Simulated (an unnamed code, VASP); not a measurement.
## SiC in VASP and in the unnamed code

```
Si C
1.0
    -3.13063    0.00565   -0.01497
    -0.02456   -0.05459   -5.02314
     0.00978   -5.36873   -0.05762
Si C
4 4
Direct
  0.55460 0.49512 0.86231
  0.02565 0.49564 0.33925
  0.03791 0.97473 0.68783
  0.48368 0.01849 0.18642
  0.45510 0.06313 0.82442
  0.01006 0.13687 0.29468
  0.93916 0.64574 0.65464
  0.49384 0.63027 0.15045
```

Change from the starting cell: cell x2, atoms moved at random (sigma 0.15 Å) and cell strained at random (1.5 %), then relaxed without symmetry.

Alike in both runs: task relaxation of cell and atoms; functional PBE; k mesh 4 × 4 × 4; occupations gaussian, width 0.1 eV; no spin polarisation.

|  | VASP | unnamed code |
| --- | --- | --- |
| version | VASP 6.6.1 | unnamed code |
| potentials or method | VASP PAW PBE potentials, release 64 (Si, C) | scalar-relativistic, plane waves, PAW |
| plane-wave cutoff (eV) | 600 | 420 |
| valence electrons in the cell | 32 | 32 |

|  | VASP | unnamed code | unnamed code less VASP |
| --- | --- | --- | --- |
| gap on the k mesh at the Fermi level, each at its own relaxed structure (eV) | 2.53 | 2.54 | +0.009 |
| relaxed volume (Å³/atom) | 10.50 | 10.50 | +0.005 |
| relaxed length of the cell vector where the two differ most in proportion (Å) | 5.348 | 5.350 | +0.0019 |

The k mesh is coarse, so the values compare programs but aren't converged.

How long it took:

- unnamed code: 56 s of wall time on 1 thread of an AMD EPYC 7R43 (Zen 3), started by `dft run input.yaml --threads 1 --pin off --max-ram 2560MiB --backend cpu --events-out ev --progress --plain --runs-dir out`.

Each time is that of a single run on a shared host, so it is rough. The unnamed code's time covers its whole relaxation, of 6 steps. The unnamed code was a development build. These times show the scale of the cost.
